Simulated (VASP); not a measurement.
# Y2GeRh3 (R-3m) in VASP: further runs

Runs on Y2GeRh3. Level: LDA. Tasks: single point, relaxation of cell and atoms.

Everything below comes from runs of VASP 6.6.1. Logs are shortened: lines on timing, memory, paths and dates and some standing lists are left out, and cuts for length are marked.

## Step 1: The cell of the first run

Symmetry: R-3m, No. 166, trigonal system. The conventional cell has a = 5.471 Å, b = 5.471 Å, c = 11.673 Å, α = 90.00°, β = 90.00°, γ = 120.00°. Y (site symmetry 3m) has 9 Rh at 2.87 to 3.12 Å and 4 Y at 2.99 to 3.28 Å and 3 Ge at 3.19 Å within 3.8 Å. Within 3.3 Å of Ge (site symmetry -3m) lie 6 Rh at 2.51 Å and 6 Y at 3.19 Å. Within 3.3 Å of Rh (site symmetry 2/m) lie 2 Ge at 2.51 Å and 4 Rh at 2.74 Å and 6 Y at 2.87 to 3.12 Å.

## Step 2: Single point, LDA

Contents of INCAR:

```
SYSTEM = Y2GeRh3
PREC = Accurate ; ENCUT = 500
EDIFF = 1E-6 ; ISMEAR = -1
SIGMA = 0.05 ; LREAL = .FALSE.
LASPH = .TRUE. ; NELM = 120
ALGO = Normal ; ISIF = 2
LWAVE = .FALSE. ; LCHARG = .TRUE.
LELF = .TRUE. ; LVHAR = .TRUE.
NBANDS = 50 ; GGA_COMPAT = .FALSE.
```

Contents of KPOINTS:

```
regular mesh
0
G
  7 7 7
  0 0 0
```

Contents of POSCAR:

```
Y2GeRh3
1.0
    2.7355224018      1.5793545951      3.8909235600
   -2.7355224018      1.5793545951      3.8909235600
    0.0000000000     -3.1587091902      3.8909235600
Y Ge Rh
2 1 3
Direct
    0.6282134562      0.6282134562      0.6282134562
    0.3717865438      0.3717865438      0.3717865438
    0.0000000000      0.0000000000      0.0000000000
    0.0000000000      0.0000000000      0.5000000000
    0.0000000000      0.5000000000      0.0000000000
    0.5000000000      0.0000000000      0.0000000000
```

Potentials or basis: VASP PAW LDA potentials, release 64 (Y_sv, Ge_d, Rh_pv).

Run with:

```sh
> cat potpaw_LDA.64/Y_sv/POTCAR potpaw_LDA.64/Ge_d/POTCAR potpaw_LDA.64/Rh_pv/POTCAR > POTCAR
> mpirun -np 1 vasp_std > vasp.out
```

OUTCAR:

```text
SYSTEM = Y2GeRh3
   PREC = Accurate
   ENCUT = 500
   EDIFF = 1E-6
   ISMEAR = -1
   LREAL = .FALSE.
   LASPH = .TRUE.
   NELM = 120
   ISIF = 2

 ion  position               nearest neighbor table
   1  0.628  0.628  0.628-   5 2.87   6 2.87   4 2.87   2 2.99   4 3.12   4 3.12   5 3.12   6 3.12
                             6 3.12   5 3.12   3 3.19   3 3.19   3 3.19   2 3.28   2 3.28   2 3.28
   2  0.372  0.372  0.372-   5 2.87   6 2.87   4 2.87   1 2.99   4 3.12   4 3.12   5 3.12   6 3.12
                             5 3.12   6 3.12   3 3.19   3 3.19   3 3.19   1 3.28   1 3.28   1 3.28
   3  0.000  0.000  0.000-   5 2.51   6 2.51   5 2.51   6 2.51   4 2.51   4 2.51   2 3.19   1 3.19
                             2 3.19   1 3.19   2 3.19   1 3.19
   4  0.000  0.000  0.500-   3 2.51   3 2.51   5 2.74   6 2.74   5 2.74   6 2.74   1 2.87   2 2.87
                             2 3.12   1 3.12   2 3.12   1 3.12
   5  0.000  0.500  0.000-   3 2.51   3 2.51   6 2.74   6 2.74   4 2.74   4 2.74   1 2.87   2 2.87
                             2 3.12   1 3.12   2 3.12   1 3.12
   6  0.500  0.000  0.000-   3 2.51   3 2.51   5 2.74   5 2.74   4 2.74   4 2.74   1 2.87   2 2.87
                             1 3.12   2 3.12   1 3.12   2 3.12

  LATTYP: Found a trigonal (rhomboedric) cell.
 ALAT       =     5.0116593956
 COS(alpha) =     0.4041355828

  Lattice vectors:

 A1 = (   2.7355224018,   1.5793545951,   3.8909235600)
 A2 = (  -2.7355224018,   1.5793545951,   3.8909235600)
 A3 = (   0.0000000000,  -3.1587091902,   3.8909235600)

Analysis of symmetry for initial positions (statically):
=====================================================================
 Subroutine PRICEL returns:
 Original cell was already a primitive cell.

 Routine SETGRP: Setting up the symmetry group for a
 trigonal (rhombohedral) supercell.

 Subroutine GETGRP returns: Found 12 space group operations
 (whereof 12 operations were pure point group operations)
 out of a pool of 12 trial point group operations.

The static configuration has the point symmetry D_3d.

Analysis of symmetry for dynamics (positions and initial velocities):
=====================================================================
 Subroutine PRICEL returns:
 Original cell was already a primitive cell.

 Routine SETGRP: Setting up the symmetry group for a
 trigonal (rhombohedral) supercell.

 Subroutine GETGRP returns: Found 12 space group operations
 (whereof 12 operations were pure point group operations)
 out of a pool of 12 trial point group operations.

The dynamic configuration has the point symmetry D_3d.

 Subroutine INISYM returns: Found 12 space group operations
 (whereof 12 operations are pure point group operations),
 and found     1 'primitive' translations

----------------------------------------------------------------------------------------

                                     Primitive cell

  volume of cell :     100.8611

  direct lattice vectors                    reciprocal lattice vectors
     2.735522402  1.579354595  3.890923560     0.182780444  0.105528339  0.085669463
    -2.735522402  1.579354595  3.890923560    -0.182780444  0.105528339  0.085669463
     0.000000000 -3.158709190  3.890923560     0.000000000 -0.211056677  0.085669463

  length of vectors
     5.011659396  5.011659396  5.011659396     0.227780987  0.227780987  0.227780987

  position of ions in fractional coordinates (direct lattice)
     0.628213456  0.628213456  0.628213456
     0.371786544  0.371786544  0.371786544
     0.000000000  0.000000000  0.000000000
     1.000000000  1.000000000  0.500000000
     0.000000000  0.500000000  1.000000000
     0.500000000  0.000000000  1.000000000

  ion indices of the primitive-cell ions
   primitive index   ion index
                 1           1
                 2           2
                 3           3
                 4           4
                 5           5
                 6           6

----------------------------------------------------------------------------------------

 KPOINTS: regular mesh

Automatic generation of k-mesh.
 Grid dimensions read from file:
 generate k-points for:    7    7    7

 Generating k-lattice:

  Cartesian coordinates                     Fractional coordinates (reciprocal lattice)
     0.026111492  0.015075477  0.012238495     0.142857143  0.000000000 -0.000000000
    -0.026111492  0.015075477  0.012238495     0.000000000  0.142857143 -0.000000000
     0.000000000 -0.030150954  0.012238495    -0.000000000 -0.000000000  0.142857143

  Length of vectors
     0.032540141  0.032540141  0.032540141

  Shift w.r.t. Gamma in fractional coordinates (k-lattice)
     0.000000000  0.000000000  0.000000000

 Subroutine IBZKPT returns following result:
 ===========================================

 Found     44 irreducible k-points:

 Following reciprocal coordinates:
            Coordinates               Weight
  0.000000  0.000000  0.000000      1.000000
  0.142857 -0.000000 -0.000000      6.000000
  0.285714 -0.000000  0.000000      6.000000
  0.428571  0.000000 -0.000000      6.000000
  0.142857  0.142857 -0.000000      6.000000
  0.285714  0.142857  0.000000     12.000000
[... 16 lines left out ...]
  0.285714  0.285714  0.142857      6.000000
  0.428571  0.285714  0.142857     12.000000
 [... further k-points ...]
   k-points           NKPTS =     44   k-points in BZ     NKDIM =     44   number of bands    NBANDS=     50
   number of dos      NEDOS =    301   number of ions     NIONS =      6
   total plane-waves  NPLWV =  64000
   dimension x,y,z NGX =    40 NGY =   40 NGZ =   40
   dimension x,y,z NGXF=    80 NGYF=   80 NGZF=   80
   ions per type =               2   1   3
   NGX,Y,Z   is equivalent  to a cutoff of  13.27, 13.27, 13.27 a.u.
   NGXF,Y,Z  is equivalent  to a cutoff of  26.54, 26.54, 26.54 a.u.
 SYSTEM =  Y2GeRh3
   PREC   = accura    normal or accurate (medium, high low for compatibility)
   ISTART =      0    job   : 0-new  1-cont  2-samecut
   ICHARG =      2    charge: 1-file 2-atom 10-const
   ISPIN  =      1    spin polarized calculation?
   LNONCOLLINEAR =      F non collinear calculations
   LSORBIT =      F    spin-orbit coupling
   LASPH  =      T    aspherical Exc in radial PAW
   ENCUT  =  500.0 eV  36.75 Ry    6.06 a.u.   9.14  9.14  9.14*2*pi/ulx,y,z
   NELM   =    120;   NELMIN=  2; NELMDL= -5     # of ELM steps
   EDIFF  = 0.1E-05   stopping-criterion for ELM
   LREAL  =      F    real-space projection
   EDIFFG = 0.1E-04   stopping-criterion for IOM
   NSW    =      0    number of steps for IOM
   IBRION =     -1    ionic relax: 0-MD 1-quasi-New 2-CG
   NFREE  =      0    steps in history (QN), initial steepest desc. (CG)
   ISIF   =      2    stress and relaxation
   ISYM   =      2    0-nonsym 1-usesym 2-fastsym
   POTIM  = 0.5000    time-step for ionic-motion
   TEBEG  =    0.0;   TEEND  =   0.0 temperature during run
   PSTRESS=    0.0 pullay stress
   NELECT =      81.0000    total number of electrons
   NUPDOWN=      -1.0000    fix difference up-down
   EMIN   =  10.00;   EMAX   =-10.00  energy-range for DOS
   EFERMI =   0.00;   METHOD = LEGACY
   ISMEAR =    -1;   SIGMA  =   0.05  broadening in eV -4-tet -1-fermi 0-gaus
   EFERMI_NEDOS =   21; number of points for ismear=-14 and -15
   IALGO  =     38    algorithm
   IMIX   =      4    mixing-type and parameters
     AMIX     =   0.40;   BMIX     =  1.00
     AMIX_MAG =   1.60;   BMIX_MAG =  1.00
  volume/ion in A,a.u.               =      16.81       113.44
  Fermi-wavevector in a.u.,A,eV,Ry     =   1.521698  2.875593 31.505183  2.315566
  Thomas-Fermi vector in A             =   2.630378
   LORBIT       =      0    0 simple, 1 ext, 2 COOP (PROOUT), +10 PAW based schemes
   GGA     = CA    functional components
   LHFCALC =     F    Hartree Fock is set to
   AEXX    =    0.0000 exact exchange contribution
   IVDW    =     0    specifies the selected vdW correction
   LEPSILON=     F    determine dielectric tensor
   LRPA    =     F    only Hartree local field effects (RPA)
 non-spin polarized calculation
  energy-cutoff  :      500.00
  volume of cell :      100.86
 maximum number of plane-waves:      2578
 NGX is ok and might be reduce to    40

 number of electron      81.0000020 magnetization

 Free energy of the ion-electron system (eV)
  ---------------------------------------------------
  ext. energy  EPLUGINS =         0.00000000
  ---------------------------------------------------
  free energy    TOTEN  =       -50.70472398 eV

  energy without entropy =      -50.67766760  energy(sigma->0) =      -50.69119579

 E-fermi :   8.2918     XC(G=0): -12.7394

 val. band max:        8.2917011856   @ k =   0.2857   0.1429   0.1429
 cond. band min:       8.2997461477   @ k =   0.2857   0.1429   0.1429
 fundamental gap:      0.0080449621
 Fermi energy:         8.2917528918

 k-point     1 :       0.0000    0.0000    0.0000
  band No.  band energies     occupation
      1     -37.9748      2.00000
      2     -37.7379      2.00000
      3     -37.7379      2.00000
      4     -37.7074      2.00000
      5     -37.6530      2.00000
      6     -37.6530      2.00000
[... 42 lines left out ...]
     49      13.7472      0.00000
     50      13.7472      0.00000

 k-point     2 :       0.1429   -0.0000   -0.0000
  band No.  band energies     occupation
      1     -37.9590      2.00000
      2     -37.7403      2.00000
      3     -37.7315      2.00000
      4     -37.7042      2.00000
      5     -37.6531      2.00000
      6     -37.6480      2.00000
[... 42 lines left out ...]
     49      13.4785      0.00000
     50      13.6484      0.00000

 k-point     3 :       0.2857   -0.0000    0.0000
  band No.  band energies     occupation
      1     -37.9185      2.00000
      2     -37.7480      2.00000
      3     -37.7184      2.00000
      4     -37.6953      2.00000
      5     -37.6504      2.00000
      6     -37.6293      2.00000
[... 1102 lines left out ...]
     49      12.8057      0.00000
     50      13.1193      0.00000

 k-point    24 :       0.4286    0.2857    0.1429
  band No.  band energies     occupation
      1     -37.9317      2.00000
      2     -37.7456      2.00000
      3     -37.7209      2.00000
      4     -37.7021      2.00000
      5     -37.6542      2.00000
      6     -37.6355      2.00000
[... 42 lines left out ...]
     49      12.6784      0.00000
     50      12.9960      0.00000

 [... further k-points ...]

------------------------ aborting loop because EDIFF is reached ----------------------------------------

  FORCE on cell =-STRESS in cart. coord.  units (eV):
  Direction    XX          YY          ZZ          XY          YZ          ZX
  --------------------------------------------------------------------------------------
  -------------------------------------------------------------------------------------
  Total        0.2373151      0.2373151      0.2938767      0.0000000      0.0000000     -0.0000000
  in kB        3.7697454      3.7697454      4.6682263      0.0000000      0.0000000     -0.0000000
  external PRESSURE =       4.0692390 kB  Pullay stress =       0.0000000 kB

 VOLUME and BASIS-vectors are now :
 -----------------------------------------------------------------------------
  energy-cutoff  :      500.00
  volume of cell :      100.86
      direct lattice vectors                 reciprocal lattice vectors
     2.735522402  1.579354595  3.890923560     0.182780444  0.105528339  0.085669463
    -2.735522402  1.579354595  3.890923560    -0.182780444  0.105528339  0.085669463
     0.000000000 -3.158709190  3.890923560     0.000000000 -0.211056677  0.085669463

 POSITION                                       TOTAL-FORCE (eV/Angst)
 -----------------------------------------------------------------------------------
      0.00000      0.00000      7.33299        -0.000000      0.000000     -0.008112
      0.00000      0.00000      4.33978        -0.000000     -0.000000      0.008112
      0.00000      0.00000      0.00000        -0.000000     -0.000000      0.000000
      0.00000     -1.57935      1.94546         0.000000      0.000000      0.000000
     -1.36776      0.78968      1.94546         0.000000     -0.000000      0.000000
      1.36776      0.78968      1.94546        -0.000000     -0.000000      0.000000
 -----------------------------------------------------------------------------------
    total drift:                                0.000000      0.000000     -0.000000

  FREE ENERGIE OF THE ION-ELECTRON SYSTEM (eV)
  ---------------------------------------------------
  free  energy   TOTEN  =       -50.7047239784 eV

  energy  without entropy=      -50.6776675971  energy(sigma->0) =      -50.69119579
```

It took 6.2 min on 1 thread of Oxide Virtual Turin-like, shared host; peak memory 0.3 GiB.

Results:

```yaml
Free_energy: -50.7047 eV
Pressure: 0.4 GPa
Largest_force: 0.008 eV/Å
Band_gap_on_the_k_mesh: zero (an odd number of electrons rules out a gap without spin polarisation)
```

Forces on the atoms (eV/Å):
```
Y    0.000  0.000 -0.008
Y    0.000  0.000  0.008
Ge   0.000  0.000  0.000
Rh   0.000  0.000  0.000
Rh   0.000  0.000  0.000
Rh   0.000  0.000  0.000
```

Levels at points of the mesh, in eV from the Fermi level:
```tsv
k point	band 37	band 38	band 39	band 40	band 41	band 42	band 43	band 44
(0.00, 0.00, 0.00)	-1.10	-1.09	-1.09	-1.03	-0.66	-0.66	0.95	1.22
```

[end of part 1 of 2]
